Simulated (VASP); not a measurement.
# Cr in VASP: a series of runs, part 3 of 3

VASP 6.6.1. Earlier steps stand in the parts before.

## (5) Electric field gradients, PBE, collinear spin, ferromagnetic start (volume scaled by 1.04)

INCAR

```
SYSTEM = Cr
PREC     = Accurate       ! precision mode
ENCUT    = 520            ! plane-wave cutoff, eV
EDIFF    = 1E-8           ! SCF threshold, eV
ISMEAR   = -1             ! smearing method
SIGMA    = 0.05           ! smearing width, eV
LREAL    = .False.        ! projectors in reciprocal space
LASPH    = .True.         ! aspherical terms in the spheres
NELM     = 150            ! most SCF steps
ALGO     = Normal         ! electronic algorithm
ISIF     = 2              ! what is computed and relaxed
LWAVE    = .False.        ! write WAVECAR
LCHARG   = .False.        ! write CHGCAR
ISPIN    = 2              ! spin polarisation
MAGMOM   = 3              ! initial moments
LORBIT   = 11             ! projections on sites
LMAXMIX  = 4              ! l up to which the mixer works
GGA      = PE             ! functional
LEFG     = .True.       
NBANDS   = 16             ! bands
```

KPOINTS

```
regular mesh
0
Gamma
  20 20 20
  0 0 0
```

POSCAR

```
Cr
1.0
    0.0000000000      1.8349296898      1.8349296898
    1.8349296898      0.0000000000      1.8349296898
    1.8349296898      1.8349296898      0.0000000000
Cr
1
Direct
    0.0000000000      0.0000000000      0.0000000000
```

Potentials or basis: VASP PAW PBE potentials, release 64 (Cr_pv).

On the command line:

```console
> cat potpaw_PBE.64/Cr_pv/POTCAR > POTCAR
> mpirun -np 1 vasp_std > vasp.out
```

OUTCAR:

```text
SYSTEM = Cr
   PREC = Accurate
   ENCUT = 520
   EDIFF = 1E-8
   ISMEAR = -1
   LREAL = .False.
   LASPH = .True.
   NELM = 150
   ISIF = 2
   ISPIN = 2
   LORBIT = 11
   GGA = PE

 ion  position               nearest neighbor table
   1  0.000  0.000  0.000-

  LATTYP: Found a face centered cubic cell.
 ALAT       =     3.6698593796

  Lattice vectors:

 A1 = (   0.0000000000,   1.8349296898,   1.8349296898)
 A2 = (   1.8349296898,   0.0000000000,   1.8349296898)
 A3 = (   1.8349296898,   1.8349296898,   0.0000000000)

Analysis of symmetry for initial positions (statically):
=====================================================================
 Subroutine PRICEL returns:
 Original cell was already a primitive cell.

 Routine SETGRP: Setting up the symmetry group for a
 face centered cubic supercell.

 Subroutine GETGRP returns: Found 48 space group operations
 (whereof 48 operations were pure point group operations)
 out of a pool of 48 trial point group operations.

The static configuration has the point symmetry O_h .

Analysis of symmetry for dynamics (positions and initial velocities):
=====================================================================
 Subroutine PRICEL returns:
 Original cell was already a primitive cell.

 Routine SETGRP: Setting up the symmetry group for a
 face centered cubic supercell.

 Subroutine GETGRP returns: Found 48 space group operations
 (whereof 48 operations were pure point group operations)
 out of a pool of 48 trial point group operations.

The dynamic configuration has the point symmetry O_h .

Analysis of structural, dynamic, and magnetic symmetry:
[... 629 lines left out ...]
      1     -32.6321      1.00000
      2     -32.6321      1.00000
      3     -32.6321      1.00000
      4       2.4385      1.00000
      5       9.4058      0.99964
      6       9.4058      0.99964
[... 435 lines left out ...]
      5       9.2145      0.99999
      6       9.4179      0.99955
[... 8 lines left out ...]
     15      36.8056      0.00000
     16      37.8127      0.00000

 [... further k-points ...]
[... 5 lines left out ...]
  --------------------------------------------------------------------------------------
  -------------------------------------------------------------------------------------
  Total       -0.6923014     -0.6923014     -0.6923014      0.0000000      0.0000000      0.0000000
  in kB      -89.7671681    -89.7671681    -89.7671681      0.0000000      0.0000000      0.0000000
  external PRESSURE =     -89.7671681 kB  Pullay stress =       0.0000000 kB

 VOLUME and BASIS-vectors are now :
 -----------------------------------------------------------------------------
  energy-cutoff  :      520.00
  volume of cell :       12.36
      direct lattice vectors                 reciprocal lattice vectors
     0.000000000  1.834929690  1.834929690    -0.272490005  0.272490005  0.272490005
     1.834929690  0.000000000  1.834929690     0.272490005 -0.272490005  0.272490005
     1.834929690  1.834929690  0.000000000     0.272490005  0.272490005 -0.272490005

 POSITION                                       TOTAL-FORCE (eV/Angst)
 -----------------------------------------------------------------------------------
      0.00000      0.00000      0.00000        -0.000000      0.000000     -0.000000
 -----------------------------------------------------------------------------------
    total drift:                                0.000000      0.000000      0.000000

  FREE ENERGIE OF THE ION-ELECTRON SYSTEM (eV)
  ---------------------------------------------------
  free  energy   TOTEN  =        -9.1163404801 eV

  energy  without entropy=       -9.1003209342  energy(sigma->0) =       -9.10833071

 Electric field gradients (V/A^2)
---------------------------------------------------------------------
 ion       V_xx      V_yy      V_zz      V_xy      V_xz      V_yz
---------------------------------------------------------------------
   1      -0.000     0.000     0.000    -0.001    -0.001    -0.001
---------------------------------------------------------------------

 Electric field gradients after diagonalization (V/A^2)
 (convention: |V_zz| > |V_xx| > |V_yy|)
----------------------------------------------------------------------
 ion       V_xx      V_yy      V_zz     asymmetry (V_yy - V_xx)/ V_zz
----------------------------------------------------------------------
   1       0.001     0.001    -0.002       0.000
----------------------------------------------------------------------

           NMR quadrupolar parameters

 Cq : quadrupolar parameter    Cq=e*Q*V_zz/h
 eta: asymmetry parameters     (V_yy - V_xx)/ V_zz
 Q  : nuclear electric quadrupole moment in mb (millibarn)
----------------------------------------------------------------------
 ion       Cq(MHz)       eta       Q (mb)
----------------------------------------------------------------------
   1      -0.000       0.000       1.000
----------------------------------------------------------------------

 total charge

# of ion       s       p       d       tot
------------------------------------------
    1        0.427   6.351   4.154  10.932

 magnetization (x)

# of ion       s       p       d       tot
------------------------------------------
    1        0.000  -0.000  -0.000  -0.000
```

Wall time 68 s (1 thread of Intel Xeon 6975P-C, shared host); peak memory 0.19 GiB.

Results:

```
Free energy                                           : -9.1163 eV
Pressure                                              : -9.0 GPa
Band gap on the k mesh                                : zero (filled and empty bands overlap)
Net moment                                            : 0.00 μB per cell
Valence electrons inside the program's atomic spheres : Cr 10.93
```

Levels at points of the mesh, in eV from the Fermi level:
Spin up:
```
           k point  band 2  band 3  band 4  band 5  band 6  band 7  band 8  band 9  band 10  band 11
(0.00, 0.00, 0.00)  -42.43  -42.43   -7.36   -0.40   -0.40   -0.40    1.26    1.26     7.48    19.55
(0.50, 0.00, 0.00)  -42.53  -42.53   -3.74   -0.51   -0.51    0.75    2.39    2.39     7.47     8.92
(0.50, 0.50, 0.00)  -42.70  -42.70   -3.89   -3.09    2.37    2.69    2.69    3.53     7.48    11.86
```
Spin down:
| k point | band 2 | band 3 | band 4 | band 5 | band 6 | band 7 | band 8 | band 9 | band 10 | band 11 |
| --- | --- | --- | --- | --- | --- | --- | --- | --- | --- | --- |
| (0.00, 0.00, 0.00) | -42.43 | -42.43 | -7.36 | -0.40 | -0.40 | -0.40 | 1.26 | 1.26 | 7.48 | 19.55 |
| (0.50, 0.00, 0.00) | -42.53 | -42.53 | -3.74 | -0.51 | -0.51 | 0.75 | 2.39 | 2.39 | 7.47 | 8.92 |
| (0.50, 0.50, 0.00) | -42.70 | -42.70 | -3.89 | -3.09 | 2.37 | 2.69 | 2.69 | 3.53 | 7.48 | 11.86 |

Caveat: the starting moments collapsed, and a magnetic state may lie lower; without QUAD_EFG the Cq values of the log hold for a quadrupole moment of 1 mb, not for the nuclei.
